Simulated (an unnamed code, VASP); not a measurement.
One calculation of Sc, two programs

```
Sc
1.0
     3.31995    0.00000    0.00000
    -1.65997    2.87516    0.00000
     0.00000    0.00000    5.16275
Sc
2
Direct
  0.33333 0.66667 0.25000
  0.66667 0.33333 0.75000
```

Alike in both runs: functional PBE; k mesh 15 × 15 × 8; occupations gaussian, width 0.1 eV; no spin polarisation.

The unnamed code relaxed the structure, and its values are those at the end. VASP's run is a single point on that final structure, the one shown.

```csv
,VASP,unnamed code
version,VASP 6.6.1,unnamed code
potentials or method,"VASP PAW PBE potentials, release 64 (Sc_sv)","scalar-relativistic, plane waves, PAW"
plane-wave cutoff (eV),520,420
valence electrons in the cell,22,22
```

|  | VASP | unnamed code | unnamed code less VASP |
| --- | --- | --- | --- |
| gap on the k mesh at the Fermi level (eV) | none | none | - |
| pressure (GPa) | 0.0 | 0.0 | -0.02 |

A gap of «none» marks a metal or a gap that the smearing closes.

Cost of the runs:

- unnamed code: 15 s of wall time on 2 threads of an Arm Neoverse V1, started by `dft run input.yaml --threads 2 --pin off --max-ram 5120MiB --backend cpu --events-out ev --progress --plain --runs-dir out`.

Each run was timed once on a shared host, so it is rough. The unnamed code's time covers its whole relaxation, of 5 steps. The unnamed code was a development build.
